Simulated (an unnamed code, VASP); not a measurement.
One calculation of Li2O, two programs

```
Li O
1.0
     0.00000    2.31319    2.31319
     2.31319    0.00000    2.31319
     2.31319    2.31319    0.00000
Li O
2 1
Direct
  0.75000 0.75000 0.75000
  0.25000 0.25000 0.25000
  0.50000 0.50000 0.50000
```

Alike in both runs: task single point; functional r2SCAN; k mesh 8 × 8 × 8; occupations gaussian, width 0.02 eV; no spin polarisation.

```csv
,VASP,unnamed code
version,VASP 6.6.1,unnamed code
potentials or method,"VASP PAW PBE potentials, release 64 (Li_sv, O), cutoff 830 eV","scalar-relativistic, plane waves, PAW"
valence electrons in the cell,12,12
```

|  | VASP | unnamed code | unnamed code less VASP |
| --- | --- | --- | --- |
| gap on the k mesh at the Fermi level (eV) | 5.66 | 5.69 | +0.032 |
| least direct gap on the mesh (eV) | 6.04 | 5.93 | -0.112 |
| pressure (GPa) | -2.9 | -2.8 | +0.11 |

VASP's potentials were made for PBE, not for r2SCAN.

Run times:

|  | VASP | unnamed code |
| --- | --- | --- |
| wall time | not given | 16 s |
| run on | 1 core | 1 thread |
| processor | Intel Xeon 6975P-C (Granite Rapids) | Arm Neoverse V2 |
| launch command | `mpirun -np 1 vasp_std > vasp.out` | `dft run input.yaml --threads 1 --pin off --max-ram 2048MiB --backend cpu --events-out ev --progress --plain --runs-dir out` |

Each run was timed once on a shared host, so it is rough. A time includes anything else that the run computed. The unnamed code was a development build. These times show the scale of the cost.
